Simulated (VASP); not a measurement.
A run of VASP 6.6.1 is set up as follows.

The input INCAR:

```
PREC     = Accurate       # precision mode
ENCUT    = 520            # plane-wave cutoff, eV
EDIFF    = 1E-6           # SCF threshold, eV
ISMEAR   = 0              # smearing method
SIGMA    = 0.05           # smearing width, eV
LREAL    = F              # projectors in reciprocal space
LASPH    = T              # aspherical terms in the spheres
NELM     = 80             # most SCF steps
ALGO     = Normal         # electronic algorithm
ISIF     = 2              # what is computed and relaxed
LWAVE    = F              # write WAVECAR
LCHARG   = F              # write CHGCAR
GGA      = PE             # functional
NBANDS   = 16             # bands
```

KPOINTS

```
Automatic mesh
0
Gamma
  10 10 10
```

Contents of POSCAR:

```
GaN
1.0
   -0.1690125456      2.2535006075      2.2535006075
    2.2535006075     -0.1690125456      2.2535006075
    2.0844880619      2.0844880619      0.0000000000
Ga N
1 1
Direct
    0.0000000000      0.0000000000      0.0000000000
    0.7500000000      0.7500000000      0.7500000000
```

Potentials or basis: VASP PAW PBE potentials, release 64 (Ga_d, N).

The run is started by

```console
$ cat potpaw_PBE.64/Ga_d/POTCAR potpaw_PBE.64/N/POTCAR > POTCAR
$ mpirun -np 1 vasp_std > vasp.out
```

Estimate the band gap on the k mesh.

1.01 eV, direct.

What does it give for the pressure?

10.9 GPa.

Stress tensor (GPa, compression positive):
```
11.74 29.54  0.00
29.54 11.74  0.00
 0.00  0.00  9.21
```

Caveat: the cell differs from its parent crystal (strain -0.1500 x Voigt [0, 0, 0, 0, 0, 1]); forces of over 1 eV/Å act on the atoms, so gaps and moduli don't describe the material at rest.

The PBE single point behind this (2 atoms in its input) needed 36 s on one MPI rank of Intel Xeon 6975P-C. The host was shared with other jobs.
